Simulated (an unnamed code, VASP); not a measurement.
## KIr: VASP beside the unnamed code

```
K Ir
1.0
     3.62720    0.00000    0.00000
     0.00000    3.62720    0.00000
     0.00000    0.00000    3.62720
K Ir
1 1
Cartesian
  0.0000 0.0000 0.0000
  1.8136 1.8136 1.8136
```

Alike in both runs: task single point; functional r2SCAN; k mesh 5 × 5 × 5; no spin polarisation.

```csv
,VASP,unnamed code
version,VASP 6.6.1,unnamed code
potentials or method,"VASP PAW PBE potentials, release 64 (K_sv, Ir), cutoff 550 eV",PAW plane waves
occupations,"methfessel-paxton of order 1, width 0.1 eV","cold, width 0.1 eV"
valence electrons in the cell,18,26
```

The unnamed code gave:

* gap on the k mesh at the Fermi level (eV): none
* pressure (GPa): -1.0

**Question.** Estimate VASP's values.

**Answer.** gap on the k mesh at the Fermi level (eV): none; pressure (GPa): -0.7.

VASP's potentials were made for PBE, not for r2SCAN. A gap of «none» marks a metal or a gap that the smearing closes. VASP's potentials hold 18 valence electrons a cell and the unnamed code's 26, so a difference there can come from the potentials and not from the codes.

Neither program's run includes spin-orbit coupling.

Cost of the runs:

|  | VASP | unnamed code |
| --- | --- | --- |
| wall time | not given | 2.2 s |
| run on | 1 core | 1 thread |
| processor | Intel Xeon Platinum 8488C (Sapphire Rapids) | Arm Neoverse V2 |
| launch command | `mpirun -np 1 vasp_std > vasp.out` | `dft run input.yaml --threads 1 --pin off --max-ram 2560MiB --backend cpu --events-out ev --progress --plain --runs-dir out` |

Each time is that of a single run on a host shared with other jobs, which can slow it. A run may also have computed things that aren't shown. The unnamed code was a development build.
